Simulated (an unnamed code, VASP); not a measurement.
**Bi3BTeO9 in VASP and in the unnamed code**

Contents of INCAR:

```
SYSTEM = Bi3BTeO9
ALGO = Normal ; EDIFF = 1E-8
ENCUT = 520 ; GGA = PE
ISIF = 2 ; ISMEAR = -1
LASPH = .TRUE. ; LCHARG = .FALSE.
LEFG = .TRUE. ; LREAL = Auto
LWAVE = .FALSE. ; NBANDS = 128
NELM = 60 ; PREC = Accurate
SIGMA = 0.02
```

KPOINTS

```
k-points
0
G
  3 3 4
  0 0 0
```

File POSCAR:

```
Bi3BTeO9
1.0
    8.7510000000      0.0000000000      0.0000000000
   -4.3755000000      7.5785883085      0.0000000000
    0.0000000000      0.0000000000      5.8981000000
B Bi Te O
2 6 2 18
Direct
    0.0000000000      0.0000000000      0.4250000000
    0.0000000000      0.0000000000      0.9250000000
    0.2982700000      0.3462200000      0.1068900000
    0.9520500000      0.2982700000      0.6068900000
    0.6537800000      0.9520500000      0.1068900000
    0.7017300000      0.6537800000      0.6068900000
    0.0479500000      0.7017300000      0.1068900000
    0.3462200000      0.0479500000      0.6068900000
    0.6666666667      0.3333333333      0.0813000000
    0.3333333333      0.6666666667      0.5813000000
    0.4599000000      0.2464000000      0.2679000000
    0.2135000000      0.4599000000      0.7679000000
    0.7536000000      0.2135000000      0.2679000000
    0.5401000000      0.7536000000      0.7679000000
    0.7865000000      0.5401000000      0.2679000000
    0.2464000000      0.7865000000      0.7679000000
    0.5407000000      0.4147000000      0.8958000000
    0.1260000000      0.5407000000      0.3958000000
    0.5853000000      0.1260000000      0.8958000000
    0.4593000000      0.5853000000      0.3958000000
    0.8740000000      0.4593000000      0.8958000000
    0.4147000000      0.8740000000      0.3958000000
    0.1009000000      0.1813000000      0.4333000000
    0.9196000000      0.1009000000      0.9333000000
    0.8187000000      0.9196000000      0.4333000000
    0.8991000000      0.8187000000      0.9333000000
    0.0804000000      0.8991000000      0.4333000000
    0.1813000000      0.0804000000      0.9333000000
```

Input for the unnamed code:

```yaml
crystal:
  lattice:
    - [8.751, 0.0, 0.0]
    - [-4.3755, 7.5785883085, 0.0]
    - [0.0, 0.0, 5.8981]
  atoms:
    - { symbol: B, position: [0.0, 0.0, 0.425] }
    - { symbol: B, position: [0.0, 0.0, 0.925] }
    - { symbol: Bi, position: [0.29827, 0.34622, 0.10689] }
    - { symbol: Bi, position: [0.95205, 0.29827, 0.60689] }
    - { symbol: Bi, position: [0.65378, 0.95205, 0.10689] }
    - { symbol: Bi, position: [0.70173, 0.65378, 0.60689] }
    - { symbol: Bi, position: [0.04795, 0.70173, 0.10689] }
    - { symbol: Bi, position: [0.34622, 0.04795, 0.60689] }
    - { symbol: Te, position: [0.6666666667, 0.3333333333, 0.0813] }
    - { symbol: Te, position: [0.3333333333, 0.6666666667, 0.5813] }
    - { symbol: O, position: [0.4599, 0.2464, 0.2679] }
    - { symbol: O, position: [0.2135, 0.4599, 0.7679] }
    - { symbol: O, position: [0.7536, 0.2135, 0.2679] }
    - { symbol: O, position: [0.5401, 0.7536, 0.7679] }
    - { symbol: O, position: [0.7865, 0.5401, 0.2679] }
    - { symbol: O, position: [0.2464, 0.7865, 0.7679] }
    - { symbol: O, position: [0.5407, 0.4147, 0.8958] }
    - { symbol: O, position: [0.126, 0.5407, 0.3958] }
    - { symbol: O, position: [0.5853, 0.126, 0.8958] }
    - { symbol: O, position: [0.4593, 0.5853, 0.3958] }
    - { symbol: O, position: [0.874, 0.4593, 0.8958] }
    - { symbol: O, position: [0.4147, 0.874, 0.3958] }
    - { symbol: O, position: [0.1009, 0.1813, 0.4333] }
    - { symbol: O, position: [0.9196, 0.1009, 0.9333] }
    - { symbol: O, position: [0.8187, 0.9196, 0.4333] }
    - { symbol: O, position: [0.8991, 0.8187, 0.9333] }
    - { symbol: O, position: [0.0804, 0.8991, 0.4333] }
    - { symbol: O, position: [0.1813, 0.0804, 0.9333] }
kpoints:
  mp_grid: { grid: [3, 3, 4] }
scf:
  occupations: { method: fermi_dirac, width: 0.02 }
hamiltonian:
  xc: pbe
  pseudopotentials: { kind: paw }
output:
  forces: true
  stress: true
  populations: true
  efg:
    quadrupole_moments_barn: { B: 0.04059, Bi: -0.516, O: -0.02558 }
    contact_densities: true
```

Alike in both runs: task electric field gradients; functional PBE; k mesh 3 × 3 × 4; occupations fermi-dirac, width 0.02 eV; no spin polarisation.

```csv
,VASP,unnamed code
version,VASP 6.6.1,unnamed code
potentials or method,"VASP PAW PBE potentials, release 64 (B, Bi_d, Te, O)","plane-wave PAW, scalar-relativistic"
plane-wave cutoff (eV),520,420
valence electrons in the cell,216,236
```

|  | VASP | unnamed code | unnamed code less VASP |
| --- | --- | --- | --- |
| gap on the k mesh at the Fermi level (eV) | 2.99 | 3.00 | +0.007 |
| pressure (GPa) | 7.0 | 6.9 | -0.12 |
| traceless stress, the component that is largest in VASP (GPa) | -1.05 | -0.87 | +0.180 |
| rms of the force components (eV/Å) | 0.354 | 0.339 | -0.0153 |
| size of Vzz on the site where it differs most (V/Å²) | 291.5 | 306.4 | +14.93 |

Atom by atom the forces differ by 0.028 eV/Å (rms over components). VASP's potentials hold 216 valence electrons a cell and the unnamed code's 236, so a difference there can come from the potentials and not from the codes.

Spin-orbit coupling is off throughout.

Time and hardware:

|  | VASP | unnamed code |
| --- | --- | --- |
| wall time | not given | 86 s |
| run on | 1 core | 1 thread |
| processor | Intel Xeon Platinum 8488C (Sapphire Rapids) | Arm Neoverse V2 |
| launch command | `mpirun -np 1 vasp_std > vasp.out` | `dft run input.yaml --threads 1 --pin off --max-ram 3072MiB --backend cpu --events-out ev --progress --plain --runs-dir out` |

Each run was timed once on a host shared with other jobs, which can slow it. A run may also have computed things that aren't shown. The unnamed code was a development build.
